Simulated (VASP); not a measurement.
MgO: single point with PBEsol

The system is MgO.

```
Mg O
1.0
     4.21421    0.00000    0.00000
     0.00000   -4.21421    0.00000
     0.00000    0.00000   -4.21421
Mg O
4 4
Cartesian
  -0.1591 0.1591 0.0000
  2.1071 -2.1071 0.0000
  2.1071 0.0000 -2.1071
  0.0000 -2.1071 -2.1071
  2.1071 0.0000 0.0000
  0.0000 -2.1071 0.0000
  0.0000 0.0000 -2.1071
  2.1071 -2.1071 -2.1071
```

This cell differs from its parent crystal: atom 1 (Mg) moved +0.225 Å towards its neighbour atom 2 (Mg) at 2.980 Å.

| Property | Result |
| --- | --- |
| Program | VASP 6.6.1 |
| Task | single point |
| Functional | PBEsol |
| Potentials or basis | VASP PAW PBE potentials, release 64 (Mg, O) |
| Cutoff | 520 eV |
| k mesh | 6 × 6 × 6 |
| Occupations | gaussian, width 0.05 eV |
| Spin | no spin polarisation |
| Dipole correction | no |
| Further INCAR settings | ALGO = Normal; EDIFF = 1e-06; NBANDS = 26 |

- Pressure: 1.0 GPa
- Largest force: 2.330 eV/Å
- Band gap on the k mesh: 4.61 eV

Forces in eV/Å, atoms in the order of the input:
```
Mg   1.648 -1.648  0.000
Mg  -0.433  0.433  0.000
Mg  -0.401 -0.124  0.000
Mg   0.124  0.401  0.000
O   -0.545  0.203  0.000
O   -0.203  0.545  0.000
O   -0.237  0.237  0.000
O    0.048 -0.048  0.000
```

Stress tensor (GPa, compression positive):
```
 1.71  0.10  0.00
 0.10  1.71  0.00
 0.00  0.00 -0.40
```

Levels at points of the mesh, in eV from the valence-band top:
```tsv
k point	band 12	band 13	band 14	band 15	band 16	band 17	band 18	band 19	band 20	band 21
(0.00, 0.00, 0.00)	-1.35	-1.34	-0.02	-0.01	0.00	4.61	8.88	8.93	8.97	9.77
(0.50, 0.00, 0.00)	-1.77	-0.77	-0.77	-0.73	-0.72	7.87	8.03	10.70	11.15	11.25
(0.00, 0.00, 0.50)	-1.76	-0.79	-0.74	-0.74	-0.73	7.96	7.98	10.85	10.87	11.48
(0.50, 0.50, 0.00)	-1.93	-0.71	-0.66	-0.65	-0.62	9.17	9.33	9.36	9.50	11.23
(0.00, 0.50, 0.50)	-1.96	-0.69	-0.68	-0.66	-0.61	9.25	9.28	9.40	9.45	11.39
(0.50, 0.50, 0.50)	-0.68	-0.65	-0.64	-0.62	-0.60	7.68	7.74	7.74	7.77	12.34
```

Run time: 83 s on 1 thread of Intel(R) Xeon(R) Platinum 8375C CPU @ 2.90GHz (Ice Lake) (shared host), peak memory 0.22 GiB.

Caveat: the cell differs from its parent crystal (atom 1 (Mg) moved +0.225 Å towards its neighbour atom 2 (Mg) at 2.980 Å); the PAW data sets were made with another functional, which shifts forces and pressure a little.
